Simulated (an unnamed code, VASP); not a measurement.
**MgBe2I6: VASP beside the unnamed code**

INCAR

```
ALGO     = Normal         # electronic algorithm
EDIFF    = 1E-6           # SCF threshold, eV
EDIFFG   = -0.04          # ionic threshold
ENCUT    = 600            # plane-wave cutoff, eV
GGA      = PE             # functional
IBRION   = 2              # ionic algorithm
ISIF     = 3              # what is computed and relaxed
ISMEAR   = 0              # smearing method
LASPH    = T              # aspherical terms in the spheres
LCHARG   = F              # write CHGCAR
LREAL    = F              # projectors in reciprocal space
LWAVE    = F              # write WAVECAR
NELM     = 100            # most SCF steps
NSW      = 90             # ionic steps
PREC     = Accurate       # precision mode
SIGMA    = 0.1            # smearing width, eV
```

The input KPOINTS:

```
k-points
0
Gamma
  4 4 4
```

Contents of POSCAR:

```
MgBe2I6
1.0
    3.7419131300      2.1603945600      6.1105185600
   -3.7419131300      2.1603945600      6.1105185600
    0.0000000000     -4.3207891100      6.1105185600
Mg Be I
1 2 6
Direct
    0.0000000000      0.0000000000      0.0000000000
    0.7500000000      0.7500000000      0.7500000000
    0.2500000000      0.2500000000      0.2500000000
    0.2466403100      0.6877921400      0.8189272400
    0.6877921400      0.8189272400      0.2466403100
    0.8189272400      0.2466403100      0.6877921400
    0.7533596900      0.3122078600      0.1810727600
    0.3122078600      0.1810727600      0.7533596900
    0.1810727600      0.7533596900      0.3122078600
```

Input for the unnamed code:

```yaml
crystal:
  lattice:
    - [3.74191313, 2.16039456, 6.11051856]
    - [-3.74191313, 2.16039456, 6.11051856]
    - [0.0, -4.32078911, 6.11051856]
  atoms:
    - { symbol: Mg, position: [0.0, 0.0, 0.0] }
    - { symbol: Be, position: [0.75, 0.75, 0.75] }
    - { symbol: Be, position: [0.25, 0.25, 0.25] }
    - { symbol: I, position: [0.24664031, 0.68779214, 0.81892724] }
    - { symbol: I, position: [0.68779214, 0.81892724, 0.24664031] }
    - { symbol: I, position: [0.81892724, 0.24664031, 0.68779214] }
    - { symbol: I, position: [0.75335969, 0.31220786, 0.18107276] }
    - { symbol: I, position: [0.31220786, 0.18107276, 0.75335969] }
    - { symbol: I, position: [0.18107276, 0.75335969, 0.31220786] }
basis:
  ecutwfc: 420
kpoints:
  mp_grid: { grid: [4, 4, 4] }
hamiltonian:
  xc: pbe
scf:
  occupations: { method: gaussian, width: 0.1 }
  lower_state_search: "off"
output:
  forces: true
  stress: true
  eigenvalues: true
relax:
  adjacent_minimum: "off"
  f_tol: 0.04
  max_steps: 70
  cell: { stress_tol: 0.4 }
```

Alike in both runs: task relaxation of cell and atoms; functional PBE; k mesh 4 × 4 × 4; occupations gaussian, width 0.1 eV; no spin polarisation.

|  | VASP | unnamed code |
| --- | --- | --- |
| version | VASP 6.6.1 | unnamed code |
| potentials or method | VASP PAW PBE potentials, release 64 (Mg, Be, I), cutoff 600 eV | scalar-relativistic, plane waves, PAW |
| valence electrons in the cell | 48 | 116 |

```csv
,VASP,unnamed code,unnamed code less VASP
"gap on the k mesh at the Fermi level, each at its own relaxed structure (eV)",3.21,3.25,+0.037
relaxed volume (Å³/atom),39.64,40.15,+0.512
relaxed cell length with the largest relative difference (Å),8.926,9.020,+0.0935
```

VASP's potentials hold 48 valence electrons a cell and the unnamed code's 116, so a difference there can come from the potentials and not from the codes.

Neither program's run includes spin-orbit coupling. Noted on VASP's run: the volume moved by over 15 %.

Time and hardware:

|  | VASP | unnamed code |
| --- | --- | --- |
| wall time | not given | 6.5 min |
| run on | 1 core | 1 thread |
| processor | AMD EPYC 9R45 (Zen 5) | Arm Neoverse V1 |
| launch command | `mpirun -np 1 vasp_std > vasp.out` | `dft run input.yaml --threads 1 --pin off --max-ram 2560MiB --backend cpu --events-out ev --progress --plain --runs-dir out` |

Each run was timed once on a host shared with other jobs, which can slow it. The unnamed code's time covers its whole relaxation, of 14 steps. The unnamed code was a development build.
